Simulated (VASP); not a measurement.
Wanted: the native input for a VASP 6.6.1 run.

| Quantity | Value |
| --- | --- |
| Task | single point |
| Functional | HSE06 |
| Potentials or basis | VASP PAW PBE potentials, release 64 (Mo_sv, O, Se) |
| Cutoff | 520 eV |
| k mesh | 3 × 3 × 1 |
| Occupations | gaussian, width 0.01 eV |
| Spin | no spin polarisation |
| Dipole correction | yes |
| Grid for exact exchange (PRECFOCK) | Normal |
| Further INCAR settings | ALGO = Normal; EDIFF = 1e-06; NBANDS = 20 |
| Share of exact exchange | 0.25 |
| Screening parameter | 0.2079 1/Å |

System: MoSeO, a slab with vacuum.

```
Mo O Se
1.0
     3.05772    0.00000    0.00000
    -1.52886    2.64806    0.00000
     0.00000    0.00000   30.15497
Mo O Se
1 1 1
Direct
  0.33333 0.66667 0.30567
  0.66667 0.33333 0.34223
  0.66667 0.33333 0.24748
```

These files were run (other wordings do the same):

POSCAR

```
MoSeO
1.0
    3.0577182071      0.0000000000      0.0000000000
   -1.5288591036      2.6480616449      0.0000000000
    0.0000000000      0.0000000000     30.1549739584
Mo O Se
1 1 1
Direct
    0.3333333333      0.6666666667      0.3056664752
    0.6666666667      0.3333333333      0.3422271493
    0.6666666667      0.3333333333      0.2474810502
```

INCAR.step1

```
SYSTEM = MoSeO
ALGO = Normal
DIPOL = 0.5 0.5 0.298
EDIFF = 1E-5
ENCUT = 520
GGA = PE
GGA_COMPAT = .FALSE.
IDIPOL = 3
ISIF = 2
ISMEAR = 0
LASPH = .TRUE.
LCHARG = .FALSE.
LDIPOL = .TRUE.
LREAL = .FALSE.
LWAVE = .TRUE.
NBANDS = 20
NELM = 120
NELMDL = -8
PREC = Accurate
SIGMA = 0.01
```

INCAR.step2

```
SYSTEM = MoSeO
ALGO = Normal
DIPOL = 0.5 0.5 0.298
EDIFF = 1E-6
ENCUT = 520
GGA = PE
GGA_COMPAT = .FALSE.
HFSCREEN = 0.2079
IDIPOL = 3
ISIF = 2
ISMEAR = 0
ISTART = 1
LASPH = .TRUE.
LCHARG = .FALSE.
LDIPOL = .TRUE.
LHFCALC = .TRUE.
LREAL = .FALSE.
LWAVE = .FALSE.
NBANDS = 20
NELM = 120
PREC = Accurate
PRECFOCK = Normal
SIGMA = 0.01
```

KPOINTS

```
k-points
0
G
  3 3 1
  0 0 0
```

Potentials or basis: VASP PAW PBE potentials, release 64 (Mo_sv, O, Se).

Launch:

```sh
$ cat potpaw_PBE.64/Mo_sv/POTCAR potpaw_PBE.64/O/POTCAR potpaw_PBE.64/Se/POTCAR > POTCAR
$ cp INCAR.step1 INCAR
$ mpirun -np 1 vasp_std > vasp.out
$ cp INCAR.step2 INCAR
$ mpirun -np 1 vasp_std > vasp.out
```

Results of the run:

- Largest force: 0.716 eV/Å
- Band gap on the k mesh: 1.47 eV (least direct gap 2.65 eV)

Caveat: the k points lie up to 0.79 Å⁻¹ apart; the PAW data sets were made with another functional, which shifts forces and pressure a little.

It took 4.1 min on 1 thread of Intel Xeon 8481C, on a shared host, peak memory 0.49 GiB.
